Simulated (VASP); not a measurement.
Write the native input for VASP 6.6.1 that does the following.

* Task: single point
* Functional: PBE
* Potentials or basis: VASP PAW PBE potentials, release 64 (Sc_sv, Nb_sv)
* Cutoff: 520 eV
* k mesh: 14 × 14 × 8
* Occupations: gaussian, width 0.1 eV
* Spin: no spin polarisation
* Dipole correction: no
* Further INCAR settings: ALGO = Fast; EDIFF = 1e-07; NBANDS = 19

The structure of ScNb lies in POSCAR:

```
ScNb
1.0
    3.1720222205     -0.0467817330      0.0919693308
   -1.6265252794      2.7598229872     -0.0915166445
    0.1521658200     -0.0869881271      5.0525646092
Sc Nb
1 1
Direct
   -0.0326164709     -0.0099362472      0.0090749683
    0.3659498009      0.6766029172      0.4909250317
```

This cell differs from its parent crystal: atoms moved at random and the cell strained at random.

These files were run (other wordings do the same):

INCAR

```
SYSTEM = ScNb
PREC = Accurate ; ENCUT = 520
EDIFF = 1E-7 ; ISMEAR = 0
SIGMA = 0.1 ; LREAL = .FALSE.
LASPH = .TRUE. ; NELM = 80
ALGO = Fast ; ISIF = 2
LWAVE = .FALSE. ; LCHARG = .FALSE.
GGA = PE ; NBANDS = 19
```

KPOINTS

```
Automatic mesh
0
G
  14 14 8
  0 0 0
```

Potentials or basis: VASP PAW PBE potentials, release 64 (Sc_sv, Nb_sv).

Run with:

```console
$ cat potpaw_PBE.64/Sc_sv/POTCAR potpaw_PBE.64/Nb_sv/POTCAR > POTCAR
$ mpirun -np 1 vasp_std > vasp.out
```

It gave:

| Item | Value |
| --- | --- |
| Pressure | -5.4 GPa |
| Largest force | 0.430 eV/Å |
| Band gap on the k mesh | zero (bands 12 and 13 overlap by 1.11 eV) |

Caveat: the cell differs from its parent crystal (atoms moved at random and the cell strained at random); the cell stands under tension.

It took 20 min on 1 thread of Intel(R) Xeon(R) Platinum 8488C (Sapphire Rapids) (shared host), peak memory 0.72 GiB.
